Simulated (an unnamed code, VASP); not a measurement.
Na: VASP beside the unnamed code

```
Na
1.0
     0.00000    2.55840    2.55840
     2.55840    0.00000    2.55840
     2.55840    2.55840    0.00000
Na
1
Direct
  0.00000 0.00000 0.00000
```

Alike in both runs: functional LDA; k mesh 10 × 10 × 10; occupations fermi-dirac, width 0.1 eV; no spin polarisation.

The unnamed code relaxed the structure, and its values are those at the end. VASP's run is a single point on that final structure, the one shown.

```csv
,VASP,unnamed code
version,VASP 6.6.1,unnamed code
potentials or method,"VASP PAW LDA potentials, release 64 (Na_pv), cutoff 520 eV","plane waves (420 eV) with PAW, scalar-relativistic"
valence electrons in the cell,7,9
```

The unnamed code gave:

```
pressure (GPa) : 0.0
```

Problem. Estimate VASP's values.

Solution. Pressure (GPa): -0.1.

LDA's correlation is that of Perdew and Zunger in VASP and of Perdew and Wang (1992) in the unnamed code. VASP's potentials hold 7 valence electrons a cell and the unnamed code's 9, so a difference there can come from the potentials and not from the codes.
